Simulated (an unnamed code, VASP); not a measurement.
## GaP in VASP and in the unnamed code

```
CELL_PARAMETERS angstrom
3.48885 0.00000 0.00000
-1.74443 3.02144 0.00000
0.00000 0.00000 7.40328
ATOMIC_POSITIONS crystal
Ga 0.33333 0.66667 0.50000
Ga 0.66667 0.33333 0.50000
P 0.00000 0.00000 0.30769
P 0.00000 0.00000 0.69231
```

Alike in both runs: task relaxation of cell and atoms; functional PBE; k mesh 6 × 6 × 4; occupations gaussian, width 0.1 eV; no spin polarisation.

```csv
,VASP,unnamed code
version,VASP 6.6.1,unnamed code
potentials or method,"VASP PAW PBE potentials, release 64 (Ga_d, P), cutoff 600 eV","scalar-relativistic, plane waves, PAW"
valence electrons in the cell,36,36
```

|  | VASP | unnamed code | unnamed code less VASP |
| --- | --- | --- | --- |
| gap on the k mesh at the Fermi level, each at its own relaxed structure (eV) | none | none | - |
| relaxed volume (Å³/atom) | 26.98 | 24.78 | -2.205 |
| relaxed length of the cell vector where the two differ most in proportion (Å) | 6.284 | 5.766 | -0.5185 |

A gap of «none» marks a metal or a gap that the smearing closes. One of these differences is far larger than is usual between the two programs; its cause wasn't traced.

Noted on VASP's run: the volume moved by over 15 %.

How long it took:

|  | VASP | unnamed code |
| --- | --- | --- |
| wall time | not given | 106 s |
| run on | 1 core | 1 thread |
| processor | Intel Xeon 6975P-C (Granite Rapids) | AMD EPYC (Zen 3) |
| launch command | `mpirun -np 1 vasp_std > vasp.out` | `dft run input.yaml --threads 1 --pin off --max-ram 2560MiB --backend cpu --events-out ev --progress --plain --runs-dir out` |

Each time is that of a single run on a shared host, so it is rough. The unnamed code's time covers its whole relaxation, of 16 steps. The unnamed code was a development build. These times show the scale of the cost.
